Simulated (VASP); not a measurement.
Here is a VASP 6.6.1 calculation.

Contents of INCAR:

```
SYSTEM = BaTiO3
PREC = Accurate
ENCUT = 600
EDIFF = 1E-6
ISMEAR = -1
SIGMA = 0.01
LREAL = .False.
LASPH = .True.
NELM = 120
ALGO = Normal
ISIF = 2
LWAVE = .False.
LCHARG = .True.
GGA = PE
LELF = .True.
LVHAR = .True.
NBANDS = 28
GGA_COMPAT = .False.
```

The input KPOINTS:

```
Automatic mesh
0
Gamma
  5 5 5
  0 0 0
```

The input POSCAR:

```
BaTiO3
1.0
    3.9639254218      0.0000000000      0.0000000000
    0.0000000000      3.9639254218      0.0000000000
    0.0000000000      0.0000000000      3.9819621843
Ba Ti O
1 1 3
Direct
    0.0000000000      0.0000000000      0.0000000000
    0.5000000000      0.5000000000      0.4900000000
    0.5000000000      0.5000000000      0.0190000000
    0.5000000000      0.0000000000      0.5170000000
    0.0000000000      0.5000000000      0.5170000000
```

Potentials or basis: VASP PAW PBE potentials, release 64 (Ba_sv, Ti_sv, O).

Run with:

```bash
$ cat potpaw_PBE.64/Ba_sv/POTCAR potpaw_PBE.64/Ti_sv/POTCAR potpaw_PBE.64/O/POTCAR > POTCAR
$ mpirun -np 1 vasp_std > vasp.out
```

Question: What does it give for the band gap on the k mesh?

Answer: 1.99 eV (least direct gap 2.10 eV).

Question: What does it give for the largest force?

Answer: 0.111 eV/Å.

Question: Estimate the pressure.

Answer: 9.2 GPa.

Forces on the atoms (eV/Å):
```
Ba   0.000  0.000  0.102
Ti   0.000  0.000 -0.005
O    0.000  0.000  0.111
O    0.000  0.000 -0.104
O    0.000  0.000 -0.104
```

Caveat: the cell stands under pressure; spin-orbit coupling is left out, which moves the levels of the heavy elements. Expect the measured gap to be larger: semilocal functionals such as PBE lack the derivative discontinuity.

Time and hardware: the PBE single point behind this (5 atoms in its input) took 49 s of wall time on one MPI rank of Intel Xeon 8481C. The host was shared, so the time is rough.
